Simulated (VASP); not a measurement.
Set up this calculation in VASP 6.6.1, as the native input.

| Quantity | Value |
| --- | --- |
| Task | single point |
| Functional | PBE |
| Potentials or basis | VASP PAW PBE potentials, release 64 (Cs_sv, Br) |
| Cutoff | 500 eV |
| k mesh | 7 × 7 × 7 |
| Occupations | fermi-dirac, width 0.1 eV |
| Spin | no spin polarisation |
| Dipole correction | no |
| Further INCAR settings | ALGO = Normal; EDIFF = 1e-06; NBANDS = 15 |

The structure of CsBr lies in POSCAR:

```
CsBr
1.0
    0.0000000000      3.3131840000      3.3131840000
    3.3131840000      0.0000000000      3.3131840000
    3.3131840000      3.3131840000      0.0000000000
Cs Br
1 1
Direct
    0.0000000000      0.0000000000      0.0000000000
    0.5000000000      0.5000000000      0.5000000000
```

One way to write it, as run:

INCAR

```
PREC = Accurate ; ENCUT = 500
EDIFF = 1E-6 ; ISMEAR = -1
SIGMA = 0.1 ; LREAL = False
LASPH = True ; NELM = 120
ALGO = Normal ; ISIF = 2
LWAVE = False ; LCHARG = True
GGA = PE ; LELF = True
LVHAR = True ; NBANDS = 15
GGA_COMPAT = False
```

KPOINTS

```
Automatic mesh
0
Gamma
  7 7 7
```

Potentials or basis: VASP PAW PBE potentials, release 64 (Cs_sv, Br).

Command:

```sh
$ cat potpaw_PBE.64/Cs_sv/POTCAR potpaw_PBE.64/Br/POTCAR > POTCAR
$ mpirun -np 1 vasp_std > vasp.out
```

It gave:

```
Pressure               : 8.0 GPa
Band gap on the k mesh : 4.49 eV, indirect (least direct gap 4.57 eV)
```

Caveat: spin-orbit coupling is left out, which moves the levels of the heavy elements.

It took 41 s on 1 thread of Intel Xeon 8259CL, on a shared host, peak memory 0.21 GiB.
